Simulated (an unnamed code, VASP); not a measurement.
## Two plane-wave programs on Ba2TeSe

Contents of INCAR:

```
SYSTEM = Ba2TeSe
PREC = Accurate
ENCUT = 520
EDIFF = 1E-7
ISMEAR = 0
SIGMA = 0.01
LREAL = .False.
LASPH = .True.
NELM = 80
ALGO = Normal
ISIF = 2
LWAVE = .False.
LCHARG = .False.
GGA = PE
NBANDS = 24
```

KPOINTS

```
Automatic mesh
0
Gamma
  6 6 6
  0 0 0
```

File POSCAR:

```
Ba2TeSe
1.0
    2.4201238574      1.3972591605      7.9316978207
   -2.4201238574      1.3972591605      7.9316978207
    0.0000000000     -2.7945183210      7.9316978207
Se Te Ba
1 1 2
Direct
    1.0000000000      0.0000000000      0.0000000000
    0.5000000000      0.5000000000      0.5000000000
    0.2548744217      0.2548744217      0.2548744217
    0.7451255783      0.7451255783      0.7451255783
```

Input for the unnamed code:

```yaml
crystal:
  lattice:
    - [2.4201238574, 1.3972591605, 7.9316978207]
    - [-2.4201238574, 1.3972591605, 7.9316978207]
    - [0.0, -2.794518321, 7.9316978207]
  atoms:
    - { symbol: Se, position: [1.0, 0.0, 0.0] }
    - { symbol: Te, position: [0.5, 0.5, 0.5] }
    - { symbol: Ba, position: [0.2548744217, 0.2548744217, 0.2548744217] }
    - { symbol: Ba, position: [0.7451255783, 0.7451255783, 0.7451255783] }
kpoints:
  mp_grid: { grid: [6, 6, 6] }
  band_path:
    path:
      - [0.0, 0.0, 0.0]
      - [0.5, 0.5, 0.5]
      - [0.8126447691, 0.1873552309, 0.5]
      - [0.5, -0.1873552309, 0.1873552309]
      - [0.5, 0.0, 0.0]
      - [0.3436776154, -0.3436776154, 0.0]
      - [0.6563223846, 0.0, 0.3436776154]
      - [0.5, 0.0, 0.5]
      - [0.0, 0.5, 0.5]
    npoints: 1
hamiltonian:
  xc: pbe
scf:
  occupations: { method: fixed }
  n_extra_bands: 5
output:
  forces: true
  stress: true
  eigenvalues: true
```

Alike in both runs: task single point; functional PBE; k mesh 6 × 6 × 6; no spin polarisation.

```csv
,VASP,unnamed code
version,VASP 6.6.1,unnamed code
potentials or method,"VASP PAW PBE potentials, release 64 (Se, Te, Ba_sv)","plane waves, PAW"
plane-wave cutoff (eV),520,420
occupations,"gaussian, width 0.01 eV",fixed
valence electrons in the cell,32,52
```

```tsv
	VASP	unnamed code	unnamed code less VASP
gap on the k mesh at the Fermi level (eV)	1.62	1.70	+0.079
pressure (GPa)	0.5	0.1	-0.38
rms of the force components (eV/Å)	0.005	0.004	-0.0009
```

Atom by atom the forces differ by 0.001 eV/Å (rms over components). VASP's potentials hold 32 valence electrons a cell and the unnamed code's 52, so a difference there can come from the potentials and not from the codes.

Spin-orbit coupling is off throughout.

Cost of the runs:

|  | unnamed code | VASP |
| --- | --- | --- |
| wall time | 6.5 s | not given |
| run on | 2 threads | 1 core |
| processor | Arm Neoverse V1 | Intel Xeon Platinum 8488C (Sapphire Rapids) |
| launch command | `dft run input.yaml --threads 2 --pin off --max-ram 2764MiB --backend cpu --events-out ev --progress --plain --runs-dir out` | `mpirun -np 1 vasp_std > vasp.out` |

Each run was timed once on a shared host, so it is rough. A run may also have computed things that aren't shown. The unnamed code was a development build.
